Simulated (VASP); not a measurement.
Input of a VASP 6.6.1 run:

Contents of INCAR:

```
PREC     = Accurate       # precision mode
ENCUT    = 1000           # plane-wave cutoff, eV
EDIFF    = 1E-8           # SCF threshold, eV
ISMEAR   = -1             # smearing method
SIGMA    = 0.02           # smearing width, eV
LREAL    = F              # projectors in reciprocal space
LASPH    = T              # aspherical terms in the spheres
NELM     = 120            # most SCF steps
ALGO     = Normal         # electronic algorithm
ISIF     = 2              # what is computed and relaxed
LWAVE    = F              # write WAVECAR
LCHARG   = F              # write CHGCAR
GGA      = PE             # functional
LEFG     = T            
NBANDS   = 44             # bands
GGA_COMPAT= F
```

The input KPOINTS:

```
regular mesh
0
Gamma
  4 4 4
```

Contents of POSCAR:

```
CO2
1.0
    5.4970732800      0.0000000000      0.0000000000
    0.0000000000      5.4970732800      0.0000000000
    0.0000000000      0.0000000000      5.4970732800
C O
4 8
Direct
    0.0000000000      0.0000000000      0.0000000000
    0.5000000000      0.0000000000      0.5000000000
    0.5000000000      0.5000000000      0.0000000000
    0.0000000000      0.5000000000      0.5000000000
    0.1225369800      0.1225369800      0.1225369800
    0.3774630200      0.8774630200      0.6225369800
    0.6225369800      0.3774630200      0.8774630200
    0.8774630200      0.6225369800      0.3774630200
    0.8774630200      0.8774630200      0.8774630200
    0.6225369800      0.1225369800      0.3774630200
    0.3774630200      0.6225369800      0.1225369800
    0.1225369800      0.3774630200      0.6225369800
```

Potentials or basis: VASP PAW PBE potentials, release 64 (C_h, O_h).

The run is started by

```sh
$ cat potpaw_PBE.64/C_h/POTCAR potpaw_PBE.64/O_h/POTCAR > POTCAR
$ mpirun -np 1 vasp_std > vasp.out
```

What does it give for the band gap on the k mesh?

6.87 eV.

Estimate the largest force.

0.125 eV/Å.

Estimate the pressure.

2.5 GPa.

Forces on the atoms (eV/Å):
```
C    0.000  0.000  0.000
C    0.000  0.000  0.000
C    0.000  0.000  0.000
C    0.000  0.000  0.000
O    0.072  0.072  0.072
O   -0.072 -0.072  0.072
O    0.072 -0.072 -0.072
O   -0.072  0.072 -0.072
O   -0.072 -0.072 -0.072
O    0.072  0.072 -0.072
O   -0.072  0.072  0.072
O    0.072 -0.072  0.072
```

Caveat: this functional lacks dispersion, which holds the molecules together, so the pressure and a relaxed volume are unreliable; without QUAD_EFG the Cq values of the log hold for a quadrupole moment of 1 mb, not for the nuclei. A k mesh can miss the band edges.

The VASP run behind this (12 atoms in its input) took 3.1 min on one MPI rank of Intel Xeon Platinum 8488C (Sapphire Rapids). The host was shared with other jobs.
